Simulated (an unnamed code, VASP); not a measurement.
## One calculation of ZnS, two programs

POSCAR

```
ZnS
1.0
    3.8110000000      0.0000000000      0.0000000000
   -1.9055000000      3.3004228138      0.0000000000
    0.0000000000      0.0000000000      6.2340000000
Zn S
2 2
Direct
    0.6666666667      0.3333333333      0.5000000000
    0.3333333333      0.6666666667      0.0000000000
    0.6666666667      0.3333333333      0.8850000000
    0.3333333333      0.6666666667      0.3850000000
```

Contents of INCAR.step1:

```
SYSTEM = ZnS
PREC = Accurate
ENCUT = 520
EDIFF = 1E-5
ISMEAR = -1
SIGMA = 0.05
LREAL = .False.
LASPH = .True.
NELM = 60
ALGO = Normal
ISIF = 2
LWAVE = .True.
LCHARG = .False.
NBANDS = 26
GGA = PE
```

INCAR.step2

```
SYSTEM = ZnS
PREC = Accurate
ENCUT = 520
EDIFF = 1E-6
ISMEAR = -1
SIGMA = 0.05
LREAL = .False.
LASPH = .True.
NELM = 60
ALGO = Normal
ISIF = 2
LWAVE = .False.
LCHARG = .False.
GGA = PE
LHFCALC = .True.
AEXX = 0.35
HFSCREEN = 0.2078699
PRECFOCK = Normal
NBANDS = 26
ISTART = 1
```

Contents of KPOINTS:

```
regular mesh
0
Gamma
  5 5 3
  0 0 0
```

File input.yaml:

```yaml
crystal:
  lattice:
    - [3.811, 0.0, 0.0]
    - [-1.9055, 3.3004228138, 0.0]
    - [0.0, 0.0, 6.234]
  atoms:
    - { symbol: Zn, position: [0.6666666667, 0.3333333333, 0.5] }
    - { symbol: Zn, position: [0.3333333333, 0.6666666667, 0.0] }
    - { symbol: S, position: [0.6666666667, 0.3333333333, 0.885] }
    - { symbol: S, position: [0.3333333333, 0.6666666667, 0.385] }
hamiltonian:
  xc:
    exchange: pbe
    correlation: pbe
    exx: { coeff: 0.35, omega: 0.2078699 }
  pseudopotentials: { kind: paw }
kpoints:
  mp_grid: { grid: [5, 5, 3] }
scf:
  occupations: { method: fermi_dirac, width: 0.05 }
output:
  forces: true
  stress: true
  eigenvalues: true
  write_density: true
  write_potential: true
  elf: true
  volumetric_format: npy
```

Alike in both runs: task single point; functional PBE-based screened hybrid with a share of 0.35 of exact exchange and HFSCREEN = 0.2078699; k mesh 5 × 5 × 3; occupations fermi-dirac, width 0.05 eV; no spin polarisation.

```csv
,VASP,unnamed code
version,VASP 6.6.1,unnamed code
potentials or method,"VASP PAW PBE potentials, release 64 (Zn, S)",unnamed-code PAW
plane-wave cutoff (eV),520,420
valence electrons in the cell,36,36
```

The unnamed code gave:

- gap on the k mesh at the Fermi level (eV): 3.97
- least direct gap on the mesh (eV): 3.97
- pressure (GPa): 1.5
- traceless stress, the component that is largest in VASP (GPa): -1.59
- rms of the force components (eV/Å): 0.191

Problem. Which values does VASP return?

Solution. gap on the k mesh at the Fermi level (eV): 3.96; least direct gap on the mesh (eV): 3.96; pressure (GPa): 1.4; traceless stress, the component that is largest in VASP (GPa): -1.58; rms of the force components (eV/Å): 0.191.

VASP's potentials were made for PBE, not for PBE-based screened hybrid. Atom by atom the forces differ by 0.000 eV/Å (rms over components). The functional is the same, so the differences come from potentials, cutoffs and numerics.

Noted on the unnamed code's run: odd divisions of the mesh miss points on the zone boundary, where band edges often lie, so the gap on the mesh can be too wide.

Time and hardware:

|  | VASP | unnamed code |
| --- | --- | --- |
| wall time | not given | 55 s |
| run on | 1 core | 1 thread |
| processor | virtual AMD Turin | Intel Xeon at 2.3 GHz |
| launch command | `mpirun -np 1 vasp_std > vasp.out` | `dft run input.yaml --threads 1 --pin off --max-ram 3584MiB --backend cpu --events-out ev --progress --plain --runs-dir out` |

Each run was timed once on a shared host, so it is rough. A time includes anything else that the run computed. The unnamed code was a development build.
